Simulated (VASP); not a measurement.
# Co (R-3m) in VASP: notebook

Runs on Co. Level: PBEsol. Tasks: relaxation of cell and atoms.

All numbers are computed with VASP 6.6.1; they aren't measurements. Logs are shortened: lines on timing, memory, paths and dates and some standing lists are left out, and cuts for length are marked.

### Step 1. The cell of the first run

It takes space group R-3m (No. 166, trigonal). The conventional cell has a = 2.624 Å, b = 2.624 Å, c = 19.019 Å, α = 90.00°, β = 90.00°, γ = 120.00°. Co (site symmetry -3m) has 12 Co at 2.60 to 2.62 Å within 3.4 Å. Within 3.4 Å of Co (site symmetry 3m) lie 12 Co at 2.60 to 2.62 Å.

### Step 2. Relaxation of cell and atoms, PBEsol, collinear spin, ferromagnetic start

File INCAR:

```
PREC = Accurate
ENCUT = 600
EDIFF = 1E-7
ISMEAR = 0
SIGMA = 0.1
LREAL = False
LASPH = True
NELM = 200
ALGO = Normal
ISIF = 3
LWAVE = False
LCHARG = False
ISPIN = 2
MAGMOM = 2.04 2.05 2.05
LORBIT = 11
LMAXMIX = 4
GGA = PS
IBRION = 2
NSW = 90
EDIFFG = -0.04
GGA_COMPAT = False
NELMIN = 4
```

File KPOINTS:

```
Automatic mesh
0
Gamma
  9 9 9
```

File POSCAR:

```
Co
1.0
    1.3117743877      0.7573532958      6.3397233053
   -1.3117743877      0.7573532958      6.3397233053
    0.0000000000     -1.5147065918      6.3397233053
Co
3
Direct
    0.0000000000      0.0000000000      0.0000000000
    0.2222200000      0.2222200000      0.2222200000
    0.7777800000      0.7777800000      0.7777800000
```

Potentials or basis: VASP PAW PBE potentials, release 64 (Co).

Command:

```
$ cat potpaw_PBE.64/Co/POTCAR > POTCAR
$ mpirun -np 1 vasp_std > vasp.out
```

OUTCAR:

```text
PREC = Accurate
   ENCUT = 600
   EDIFF = 1E-7
   ISMEAR = 0
   LREAL = False
   LASPH = True
   NELM = 200
   ISIF = 3
   ISPIN = 2
   LORBIT = 11
   GGA = PS
   IBRION = 2
   NSW = 90
   EDIFFG = -0.04
   NELMIN = 4

 ion  position               nearest neighbor table
   1  0.000  0.000  0.000-   3 2.60   3 2.60   2 2.60   2 2.60   3 2.60   2 2.60
   2  0.222  0.222  0.222-   3 2.60   3 2.60   3 2.60   1 2.60   1 2.60   1 2.60
   3  0.778  0.778  0.778-   2 2.60   2 2.60   2 2.60   1 2.60   1 2.60   1 2.60

  LATTYP: Found a trigonal (rhomboedric) cell.
 ALAT       =     6.5181613701
 COS(alpha) =     0.9189975651

  Lattice vectors:

 A1 = (   1.3117743877,   0.7573532958,   6.3397233053)
 A2 = (  -1.3117743877,   0.7573532958,   6.3397233053)
 A3 = (   0.0000000000,  -1.5147065918,   6.3397233053)

Analysis of symmetry for initial positions (statically):
=====================================================================
 Subroutine PRICEL returns:
 Original cell was already a primitive cell.

 Routine SETGRP: Setting up the symmetry group for a
 trigonal (rhombohedral) supercell.

 Subroutine GETGRP returns: Found 12 space group operations
 (whereof 12 operations were pure point group operations)
 out of a pool of 12 trial point group operations.

The static configuration has the point symmetry D_3d.

Analysis of symmetry for dynamics (positions and initial velocities):
=====================================================================
 Subroutine PRICEL returns:
 Original cell was already a primitive cell.

 Routine SETGRP: Setting up the symmetry group for a
 trigonal (rhombohedral) supercell.

 Subroutine GETGRP returns: Found 12 space group operations
 (whereof 12 operations were pure point group operations)
 out of a pool of 12 trial point group operations.

The dynamic configuration has the point symmetry D_3d.

Analysis of structural, dynamic, and magnetic symmetry:
=====================================================================
 Subroutine PRICEL returns:
 Original cell was already a primitive cell.

 Routine SETGRP: Setting up the symmetry group for a
 trigonal (rhombohedral) supercell.

 Subroutine GETGRP returns: Found 12 space group operations
 (whereof 12 operations were pure point group operations)
 out of a pool of 12 trial point group operations.

The overall configuration has the point symmetry D_3d.

 Subroutine INISYM returns: Found 12 space group operations
 (whereof 12 operations are pure point group operations),
 and found     1 'primitive' translations

[... 100 lines left out ...]
   IBRION =      2    ionic relax: 0-MD 1-quasi-New 2-CG
   NFREE  =      1    steps in history (QN), initial steepest desc. (CG)
   ISIF   =      3    stress and relaxation
   ISYM   =      2    0-nonsym 1-usesym 2-fastsym
   POTIM  = 0.5000    time-step for ionic-motion
   TEBEG  =    0.0;   TEEND  =   0.0 temperature during run
   PSTRESS=    0.0 pullay stress
   NELECT =      27.0000    total number of electrons
   NUPDOWN=      -1.0000    fix difference up-down
   EMIN   =  10.00;   EMAX   =-10.00  energy-range for DOS
   EFERMI =   0.00;   METHOD = LEGACY
   ISMEAR =     0;   SIGMA  =   0.10  broadening in eV -4-tet -1-fermi 0-gaus
   EFERMI_NEDOS =   21; number of points for ismear=-14 and -15
   IALGO  =     38    algorithm
   IMIX   =      4    mixing-type and parameters
     AMIX     =   0.40;   BMIX     =  1.00
     AMIX_MAG =   1.60;   BMIX_MAG =  1.00
  volume/ion in A,a.u.               =      12.60        85.01
  Fermi-wavevector in a.u.,A,eV,Ry     =   1.463535  2.765679 29.142777  2.141934
  Thomas-Fermi vector in A             =   2.579618
   LORBIT       =     11    0 simple, 1 ext, 2 COOP (PROOUT), +10 PAW based schemes
   GGA     = PS    functional components
   LHFCALC =     F    Hartree Fock is set to
   AEXX    =    0.0000 exact exchange contribution
   IVDW    =     0    specifies the selected vdW correction
   LEPSILON=     F    determine dielectric tensor
   LRPA    =     F    only Hartree local field effects (RPA)
 conjugate gradient relaxation of ions
 spin polarized calculation
 Gauss-broadening in eV      SIGMA  =   0.10
  energy-cutoff  :      600.00
  volume of cell :       37.79
 maximum number of plane-waves:      1281
 NGX is ok and might be reduce to    54

--------------------------------------- Ionic step        1  -------------------------------------------

 number of electron      26.9999994 magnetization       5.2873066

 Free energy of the ion-electron system (eV)
  ---------------------------------------------------
  ext. energy  EPLUGINS =         0.00000000
  ---------------------------------------------------
  free energy    TOTEN  =       -22.42116932 eV

  energy without entropy =      -22.40094194  energy(sigma->0) =      -22.41105563

 E-fermi :   8.1504     XC(G=0): -12.7202

 val. band max:        8.1462492356   @ k =   0.4444   0.4444   0.2222
 cond. band min:       8.1559353112   @ k =  -0.3333  -0.4444   0.2222
 fundamental gap:      0.0096860756
 Fermi energy:         8.1504285228

 spin component 1

 k-point     1 :       0.0000    0.0000    0.0000
  band No.  band energies     occupation
      1      -0.0105      1.00000
      2       3.0566      1.00000
      3       3.0754      1.00000
      4       5.5496      1.00000
      5       5.5496      1.00000
      6       5.6724      1.00000
[... 1394 lines left out ...]
--------------------------------------- Ionic step        9  -------------------------------------------

 number of electron      26.9999998 magnetization       4.5918976

 Free energy of the ion-electron system (eV)
  ---------------------------------------------------
  ext. energy  EPLUGINS =         0.00000000
  ---------------------------------------------------
  free energy    TOTEN  =       -23.20731358 eV

  energy without entropy =      -23.19460258  energy(sigma->0) =      -23.20095808

 E-fermi :  10.8304     XC(G=0): -13.8819

 val. band max:       10.8257464010   @ k =   0.1111   0.1111   0.1111
 cond. band min:      10.8309151366   @ k =  -0.3333   0.2222   0.2222
 fundamental gap:      0.0051687356
 Fermi energy:        10.8304420821

 spin component 1

 k-point     1 :       0.0000    0.0000    0.0000
  band No.  band energies     occupation
      1       1.5348      1.00000
      2       4.9139      1.00000
      3       4.9284      1.00000
      4       8.0729      1.00000
      5       8.0729      1.00000
      6       8.1392      1.00000
[... 1129 lines left out ...]
  FREE ENERGIE OF THE ION-ELECTRON SYSTEM (eV)
  ---------------------------------------------------
  free  energy   TOTEN  =       -23.2073135791 eV

  energy  without entropy=      -23.1946025820  energy(sigma->0) =      -23.20095808

 reached required accuracy - stopping structural energy minimisation

 total charge

# of ion       s       p       d       tot
------------------------------------------
    1        0.510   0.564   7.297   8.370
    2        0.510   0.570   7.299   8.379
    3        0.510   0.570   7.299   8.379
--------------------------------------------------
tot          1.530   1.703  21.896  25.129

 magnetization (x)

# of ion       s       p       d       tot
------------------------------------------
    1       -0.016  -0.050   1.616   1.550
    2       -0.016  -0.052   1.598   1.531
    3       -0.016  -0.052   1.598   1.531
--------------------------------------------------
tot         -0.047  -0.154   4.812   4.611
```

Wall time 62 min (1 thread of AMD EPYC 9R45 (Zen 5), shared host); peak memory 0.57 GiB.

Results:

| Quantity | Value |
| --- | --- |
| Free energy | -23.2073 eV |
| Relaxed volume | 10.31 Å³/atom |
| Relaxed cell | a = 6.139 Å, b = 6.139 Å, c = 6.139 Å, α = 22.97°, β = 22.97°, γ = 22.97° |
| Space group after relaxing (to 0.1 Å) | R-3m (No. 166) |
| Energy gained by relaxing | 262.0 meV/atom |
| Ionic steps | 9 |
| Pressure after relaxing | 0.0 GPa |
| Largest force after relaxing | 0.007 eV/Å |
| Net moment | 4.59 μB per cell |
| Site moments | Co +1.55, +1.53 (each value once) μB |
| Valence electrons inside the program's atomic spheres | Co 8.37, 8.38 (each value once) |

Forces on the atoms (eV/Å):
```
Co   0.000  0.000  0.000
Co   0.000  0.000 -0.007
Co   0.000  0.000  0.007
```

Step by step:
```csv
step,energy change (eV),largest force (eV/Å),pressure (GPa),volume (Å³)
1,0.0000,0.0207,-29.10,37.79
2,-0.1549,0.1702,53.33,26.61
3,-0.7826,0.1212,-1.07,31.06
4,-0.7830,0.1220,-0.06,30.94
5,-0.7827,0.1229,0.98,30.81
6,-0.7857,0.0183,-1.04,31.06
7,-0.7858,0.0325,-0.74,31.03
8,-0.7860,0.0090,0.50,30.87
9,-0.7861,0.0067,0.02,30.93
```

Final structure:
```
CELL_PARAMETERS angstrom
1.22253 0.70583 5.97451
-1.22253 0.70583 5.97451
0.00000 -1.41166 5.97451
ATOMIC_POSITIONS crystal
Co 0.00000 0.00000 0.00000
Co 0.22185 0.22185 0.22185
Co 0.77815 0.77815 0.77815
```

Caveat: the volume moved by over 15 % at a fixed basis, so the end points are rough; the PAW data sets were made with another functional, which shifts forces and pressure a little.

### Step 3. Relaxation of cell and atoms, PBEsol, collinear spin, ferromagnetic start

INCAR is that of step 2.

KPOINTS is that of step 2.

POSCAR is that of step 2.

Potentials or basis: VASP PAW PBE potentials, release 64 (Co).

Command:

```
$ cat potpaw_PBE.64/Co/POTCAR > POTCAR
$ mpirun -np 1 vasp_std > vasp.out
```

It took 62 min on 1 thread of AMD EPYC 9R45 (Zen 5), shared host; peak memory 0.57 GiB.

The run converged. Its results:

* Free energy: -23.2073 eV
* Relaxed volume: 10.31 Å³/atom
* Relaxed cell: a = 6.139 Å, b = 6.139 Å, c = 6.139 Å, α = 22.97°, β = 22.97°, γ = 22.97°
* Space group after relaxing (to 0.1 Å): R-3m (No. 166)
* Energy gained by relaxing: 262.0 meV/atom
* Ionic steps: 9
* Pressure after relaxing: 0.0 GPa
* Largest force after relaxing: 0.007 eV/Å
* Net moment: 4.59 μB per cell
* Site moments: Co +1.55, +1.53 (each value once) μB
* Valence electrons inside the program's atomic spheres: Co 8.37, 8.38 (each value once)

Forces in eV/Å, atoms in the order of the input:
```
Co   0.000  0.000  0.000
Co   0.000  0.000 -0.007
Co   0.000  0.000  0.007
```

The path:
| step | energy change (eV) | largest force (eV/Å) | pressure (GPa) | volume (Å³) |
| --- | --- | --- | --- | --- |
| 1 | 0.0000 | 0.0207 | -29.10 | 37.79 |
| 2 | -0.1549 | 0.1702 | 53.33 | 26.61 |
| 3 | -0.7826 | 0.1212 | -1.07 | 31.06 |
| 4 | -0.7830 | 0.1220 | -0.06 | 30.94 |
| 5 | -0.7827 | 0.1229 | 0.98 | 30.81 |
| 6 | -0.7857 | 0.0183 | -1.04 | 31.06 |
| 7 | -0.7858 | 0.0325 | -0.74 | 31.03 |
| 8 | -0.7860 | 0.0090 | 0.50 | 30.87 |
| 9 | -0.7861 | 0.0067 | 0.02 | 30.93 |

Final structure:
```cif
data_structure
_symmetry_space_group_name_H-M 'P 1'
_symmetry_Int_Tables_number 1
_cell_length_a 6.1390
_cell_length_b 6.1390
_cell_length_c 6.1390
_cell_angle_alpha 22.973
_cell_angle_beta 22.973
_cell_angle_gamma 22.973
_cell_volume 30.93
loop_
_atom_site_label
_atom_site_type_symbol
_atom_site_fract_x
_atom_site_fract_y
_atom_site_fract_z
_atom_site_occupancy
Co1 Co 0.00000 0.00000 0.00000 1
Co2 Co 0.22185 0.22185 0.22185 1
Co3 Co 0.77815 0.77815 0.77815 1
```

Levels at points of the mesh, in eV from the Fermi level:
Spin up:
```
           k point  band 14  band 15  band 16  band 17  band 18  band 19
(0.00, 0.00, 0.00)    -1.75    -0.96    -0.96    -0.82    -0.82    11.41
```
Spin down:
```csv
k point,band 7,band 8,band 9,band 10,band 11,band 12,band 13,band 14,band 15,band 16
"(0.00, 0.00, 0.00)",-1.22,-1.17,-1.06,-1.06,-0.86,-0.86,-0.02,-0.02,0.81,0.81
```

Caveat: the volume moved by over 15 % at a fixed basis, so the end points are rough; the PAW data sets were made with another functional, which shifts forces and pressure a little.
